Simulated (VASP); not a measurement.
# FeO in VASP: notebook

FeO is run at these levels: PBE+U; tasks: single point, relaxation of cell and atoms.

All numbers are computed with VASP 6.6.1; they aren't measurements. Logs are shortened: lines on timing, memory, paths and dates and some standing lists are left out, and cuts for length are marked.

### Step 1. The cell of the first run

Symmetry: R-3m, No. 166, trigonal system. The conventional cell has a = 3.091 Å, b = 3.091 Å, c = 7.355 Å, α = 90.00°, β = 90.00°, γ = 120.00°. Within 2.9 Å of Fe (site symmetry -3m) lie 6 O at 2.17 Å. Within 2.9 Å of O (site symmetry -3m) lie 6 Fe at 2.17 Å.

### Step 2. Single point, PBE+U, collinear spin, ferromagnetic start

INCAR

```
SYSTEM = FeO
ALGO = Normal ; EDIFF = 1E-6
ENCUT = 700 ; GGA = PE
GGA_COMPAT = .FALSE. ; ISIF = 2
ISMEAR = -1 ; ISPIN = 2
LASPH = .TRUE. ; LCHARG = .FALSE.
LDAU = .TRUE. ; LDAUJ = 0 0
LDAUL = 2 -1 ; LDAUPRINT = 1
LDAUTYPE = 2 ; LDAUU = 1 0
LMAXMIX = 4 ; LORBIT = 11
LREAL = .FALSE. ; LWAVE = .FALSE.
MAGMOM = 3 0 ; NBANDS = 22
NELM = 200 ; PREC = Accurate
SIGMA = 0.05
```

KPOINTS

```
k-points
0
G
  11 11 11
  0 0 0
```

POSCAR

```
FeO
1.0
   -0.0418632945      2.1439983639      2.1439983639
    2.1439983639     -0.0418632945      2.1439983639
    2.1439983639      2.1439983639     -0.0418632945
Fe O
1 1
Direct
    0.0000000000      0.0000000000      0.0000000000
    0.5000000000      0.5000000000      0.5000000000
```

Potentials or basis: VASP PAW PBE potentials, release 64 (Fe_sv, O).

Started as:

```
> cat potpaw_PBE.64/Fe_sv/POTCAR potpaw_PBE.64/O/POTCAR > POTCAR
> mpirun -np 1 vasp_std > vasp.out
```

OUTCAR:

```text
SYSTEM = FeO
   EDIFF = 1E-6
   ENCUT = 700
   GGA = PE
   ISIF = 2
   ISMEAR = -1
   ISPIN = 2
   LASPH = .TRUE.
   LORBIT = 11
   LREAL = .FALSE.
   NELM = 200
   PREC = Accurate

 ion  position               nearest neighbor table
   1  0.000  0.000  0.000-   2 2.17   2 2.17   2 2.17   2 2.17   2 2.17   2 2.17
   2  0.500  0.500  0.500-   1 2.17   1 2.17   1 2.17   1 2.17   1 2.17   1 2.17

  LATTYP: Found a trigonal (rhomboedric) cell.
 ALAT       =     3.0323605498
 COS(alpha) =     0.4803826201

  Lattice vectors:

 A1 = (  -0.0418632945,   2.1439983639,   2.1439983639)
 A2 = (   2.1439983639,  -0.0418632945,   2.1439983639)
 A3 = (   2.1439983639,   2.1439983639,  -0.0418632945)

Analysis of symmetry for initial positions (statically):
=====================================================================
 Subroutine PRICEL returns:
 Original cell was already a primitive cell.

 Routine SETGRP: Setting up the symmetry group for a
 trigonal (rhombohedral) supercell.

 Subroutine GETGRP returns: Found 12 space group operations
 (whereof 12 operations were pure point group operations)
 out of a pool of 12 trial point group operations.

The static configuration has the point symmetry D_3d.

Analysis of symmetry for dynamics (positions and initial velocities):
=====================================================================
 Subroutine PRICEL returns:
 Original cell was already a primitive cell.

 Routine SETGRP: Setting up the symmetry group for a
 trigonal (rhombohedral) supercell.

 Subroutine GETGRP returns: Found 12 space group operations
 (whereof 12 operations were pure point group operations)
 out of a pool of 12 trial point group operations.

The dynamic configuration has the point symmetry D_3d.

Analysis of structural, dynamic, and magnetic symmetry:
=====================================================================
 Subroutine PRICEL returns:
 Original cell was already a primitive cell.

 Routine SETGRP: Setting up the symmetry group for a
 trigonal (rhombohedral) supercell.

 Subroutine GETGRP returns: Found 12 space group operations
 (whereof 12 operations were pure point group operations)
 out of a pool of 12 trial point group operations.

The overall configuration has the point symmetry D_3d.

 Subroutine INISYM returns: Found 12 space group operations
 (whereof 12 operations are pure point group operations),
 and found     1 'primitive' translations

----------------------------------------------------------------------------------------

                                     Primitive cell

  volume of cell :      20.2880

  direct lattice vectors                    reciprocal lattice vectors
    -0.041863295  2.143998364  2.143998364    -0.226487536  0.230997957  0.230997957
     2.143998364 -0.041863295  2.143998364     0.230997957 -0.226487536  0.230997957
     2.143998364  2.143998364 -0.041863295     0.230997957  0.230997957 -0.226487536

  length of vectors
     3.032360550  3.032360550  3.032360550     0.397513166  0.397513166  0.397513166

  position of ions in fractional coordinates (direct lattice)
     0.000000000  0.000000000  0.000000000
     0.500000000  0.500000000  0.500000000

  ion indices of the primitive-cell ions
   primitive index   ion index
                 1           1
                 2           2

----------------------------------------------------------------------------------------

 KPOINTS: k-points

Automatic generation of k-mesh.
 Grid dimensions read from file:
 generate k-points for:   11   11   11

 Generating k-lattice:

  Cartesian coordinates                     Fractional coordinates (reciprocal lattice)
    -0.020589776  0.020999814  0.020999814     0.090909091  0.000000000 -0.000000000
[... 64 lines left out ...]
   NFREE  =      0    steps in history (QN), initial steepest desc. (CG)
   ISIF   =      2    stress and relaxation
   ISYM   =      2    0-nonsym 1-usesym 2-fastsym
   POTIM  = 0.5000    time-step for ionic-motion
   TEBEG  =    0.0;   TEEND  =   0.0 temperature during run
   PSTRESS=    0.0 pullay stress
   NELECT =      22.0000    total number of electrons
   NUPDOWN=      -1.0000    fix difference up-down
   EMIN   =  10.00;   EMAX   =-10.00  energy-range for DOS
   EFERMI =   0.00;   METHOD = LEGACY
   ISMEAR =    -1;   SIGMA  =   0.05  broadening in eV -4-tet -1-fermi 0-gaus
   EFERMI_NEDOS =   21; number of points for ismear=-14 and -15
   IALGO  =     38    algorithm
   IMIX   =      4    mixing-type and parameters
     AMIX     =   0.40;   BMIX     =  1.00
     AMIX_MAG =   1.60;   BMIX_MAG =  1.00
  volume/ion in A,a.u.               =      10.14        68.46
  Fermi-wavevector in a.u.,A,eV,Ry     =   1.681910  3.178349 38.488446  2.828821
  Thomas-Fermi vector in A             =   2.765383
   LORBIT       =     11    0 simple, 1 ext, 2 COOP (PROOUT), +10 PAW based schemes
 LDA+U is selected, type is set to LDAUTYPE =  2
   angular momentum for each species LDAUL =     2   -1
   U (eV)           for each species LDAUU =   1.0  0.0
   J (eV)           for each species LDAUJ =   0.0  0.0
   GGA     = PE    functional components
   LHFCALC =     F    Hartree Fock is set to
   AEXX    =    0.0000 exact exchange contribution
   IVDW    =     0    specifies the selected vdW correction
   LEPSILON=     F    determine dielectric tensor
   LRPA    =     F    only Hartree local field effects (RPA)
 spin polarized calculation
  energy-cutoff  :      700.00
  volume of cell :       20.29
 maximum number of plane-waves:       881
 NGX is ok and might be reduce to    28

atom =   1  type =  1  l = 2

 onsite density matrix

spin component  1

  0.8907 -0.0005  0.0008 -0.0005  0.0000
 -0.0005  0.8907 -0.0004 -0.0005  0.0007
  0.0008 -0.0004  0.9242 -0.0004  0.0000
 -0.0005 -0.0005 -0.0004  0.8907 -0.0007
  0.0000  0.0007  0.0000 -0.0007  0.9242

spin component  2

  0.2758  0.0156 -0.0014  0.0156 -0.0000
  0.0156  0.2758  0.0007  0.0156 -0.0012
 -0.0014  0.0007  0.0924  0.0007 -0.0000
  0.0156  0.0156  0.0007  0.2758  0.0012
 -0.0000 -0.0012 -0.0000  0.0012  0.0924

 occupancies and eigenvectors

  o =  0.0924  v =  0.0000  0.0000  0.0000  0.0000  0.0000  0.0000  0.0073  0.0000 -0.0073  0.9999      0.0000  0.0000  0.0000  0.0000  0.0000  0.0000  0.0000  0.0000  0.0000  0.0000
  o =  0.0924  v =  0.0000  0.0000  0.0000  0.0000  0.0000 -0.0084  0.0042 -0.9999  0.0042  0.0000      0.0000  0.0000  0.0000  0.0000  0.0000  0.0000  0.0000  0.0000  0.0000  0.0000
  o =  0.2603  v =  0.0000  0.0000  0.0000  0.0000  0.0000  0.0150  0.6995 -0.0002 -0.7144 -0.0103      0.0000  0.0000  0.0000  0.0000  0.0000  0.0000  0.0000  0.0000  0.0000  0.0000
  o =  0.2603  v =  0.0000  0.0000  0.0000  0.0000  0.0000 -0.8163  0.4211  0.0103  0.3952 -0.0002      0.0000  0.0000  0.0000  0.0000  0.0000  0.0000  0.0000  0.0000  0.0000  0.0000
  o =  0.3070  v =  0.0000  0.0000  0.0000  0.0000  0.0000 -0.5774 -0.5774 -0.0000 -0.5774 -0.0000      0.0000  0.0000  0.0000  0.0000  0.0000  0.0000  0.0000  0.0000  0.0000  0.0000
  o =  0.8898  v =  0.5774  0.5774 -0.0000  0.5774 -0.0000  0.0000  0.0000  0.0000  0.0000  0.0000      0.0000  0.0000  0.0000  0.0000  0.0000  0.0000  0.0000  0.0000  0.0000  0.0000
  o =  0.8911  v =  0.8152 -0.4415 -0.0283 -0.3737  0.0014  0.0000  0.0000  0.0000  0.0000  0.0000      0.0000  0.0000  0.0000  0.0000  0.0000  0.0000  0.0000  0.0000  0.0000  0.0000
  o =  0.8911  v = -0.0392 -0.6864  0.0014  0.7256  0.0283  0.0000  0.0000  0.0000  0.0000  0.0000      0.0000  0.0000  0.0000  0.0000  0.0000  0.0000  0.0000  0.0000  0.0000  0.0000
  o =  0.9242  v =  0.0232 -0.0116  0.9996 -0.0116 -0.0000  0.0000  0.0000  0.0000  0.0000  0.0000      0.0000  0.0000  0.0000  0.0000  0.0000  0.0000  0.0000  0.0000  0.0000  0.0000
  o =  0.9242  v =  0.0000  0.0201  0.0000 -0.0201  0.9996  0.0000  0.0000  0.0000  0.0000  0.0000      0.0000  0.0000  0.0000  0.0000  0.0000  0.0000  0.0000  0.0000  0.0000  0.0000

 number of electron      21.9999992 magnetization       4.0014889

 Free energy of the ion-electron system (eV)
  ---------------------------------------------------
  ext. energy  EPLUGINS =         0.00000000
  ---------------------------------------------------
  free energy    TOTEN  =       -14.43165984 eV

  energy without entropy =      -14.42051484  energy(sigma->0) =      -14.42608734

 E-fermi :   9.7951     XC(G=0): -12.4498

 val. band max:        9.7919733421   @ k =  -0.2727   0.1818  -0.0000
 cond. band min:       9.7954988373   @ k =  -0.1818   0.0909  -0.0000
 fundamental gap:      0.0035254952
 Fermi energy:         9.7951323164

 spin component 1

 k-point     1 :       0.0000    0.0000    0.0000
  band No.  band energies     occupation
      1     -80.3589      1.00000
      2     -46.4155      1.00000
      3     -46.4155      1.00000
      4     -46.3215      1.00000
      5     -10.9913      1.00000
      6       5.3200      1.00000
[... 1193 lines left out ...]
     21      36.0056      0.00000
     22      38.1447      0.00000

 [... further k-points ...]

------------------------ aborting loop because EDIFF is reached ----------------------------------------

  FORCE on cell =-STRESS in cart. coord.  units (eV):
  Direction    XX          YY          ZZ          XY          YZ          ZX
  --------------------------------------------------------------------------------------
  -------------------------------------------------------------------------------------
  Total       -0.4268053     -0.4268053     -0.4268053      0.0792547      0.0792547      0.0792547
  in kB      -33.7055475    -33.7055475    -33.7055475      6.2588822      6.2588822      6.2588822
  external PRESSURE =     -33.7055475 kB  Pullay stress =       0.0000000 kB

 VOLUME and BASIS-vectors are now :
 -----------------------------------------------------------------------------
  energy-cutoff  :      700.00
  volume of cell :       20.29
      direct lattice vectors                 reciprocal lattice vectors
    -0.041863295  2.143998364  2.143998364    -0.226487536  0.230997957  0.230997957
     2.143998364 -0.041863295  2.143998364     0.230997957 -0.226487536  0.230997957
     2.143998364  2.143998364 -0.041863295     0.230997957  0.230997957 -0.226487536

 POSITION                                       TOTAL-FORCE (eV/Angst)
 -----------------------------------------------------------------------------------
      0.00000      0.00000      0.00000         0.000000     -0.000000      0.000000
      2.12307      2.12307      2.12307        -0.000000      0.000000     -0.000000
 -----------------------------------------------------------------------------------
    total drift:                                0.000000      0.000000      0.000000

  FREE ENERGIE OF THE ION-ELECTRON SYSTEM (eV)
  ---------------------------------------------------
  free  energy   TOTEN  =       -14.4316598436 eV

  energy  without entropy=      -14.4205148427  energy(sigma->0) =      -14.42608734

 total charge

# of ion       s       p       d       tot
------------------------------------------
    1        2.102   5.997   5.509  13.609
    2        1.551   3.442   0.000   4.993
--------------------------------------------------
tot          3.653   9.439   5.509  18.601

 magnetization (x)

# of ion       s       p       d       tot
------------------------------------------
    1        0.015   0.010   3.499   3.525
    2        0.028   0.245   0.000   0.273
--------------------------------------------------
tot          0.043   0.255   3.499   3.798
```

Wall time 10 min (1 thread of AMD EPYC 7R43 (Zen 3), shared host); peak memory 0.24 GiB.

What came out:

```yaml
Free_energy: -14.4317 eV
Pressure: -3.4 GPa
Band_gap_on_the_k_mesh: zero (filled and empty bands overlap)
Net_moment: 4.00 μB per cell
Site_moments: Fe +3.52; O +0.27 μB
Valence_electrons_inside_the_program's_atomic_spheres: Fe 13.61; O 4.99
```

Levels at points of the mesh, in eV from the Fermi level:
Spin up:
| k point | band 9 | band 10 | band 11 | band 12 | band 13 | band 14 | band 15 | band 16 | band 17 | band 18 |
| --- | --- | --- | --- | --- | --- | --- | --- | --- | --- | --- |
| (0.00, 0.00, 0.00) | -4.28 | -4.28 | -3.99 | -3.99 | -3.81 | -0.20 | 15.05 | 16.33 | 16.33 | 17.13 |
Spin down:
```csv
k point,band 6,band 7,band 8,band 9,band 10,band 11,band 12,band 13
"(0.00, 0.00, 0.00)",-3.48,-3.48,-3.31,-0.75,-0.75,-0.68,0.41,0.41
```

Eigenvalues of the final occupation matrices:
| site | spin | trace | eigenvalues |
| --- | --- | --- | --- |
| site 1 d | 1 | 4.52 | 0.89 0.89 0.89 0.92 0.92 |
| site 1 d | 2 | 1.01 | 0.09 0.09 0.26 0.26 0.31 |

Caveat: the cell stands under tension; a cell with one magnetic atom can't hold antiferromagnetic order, which such compounds often take. The state reached can hang on the start; a lower one may exist.

(Continued in part 2 of 2.)
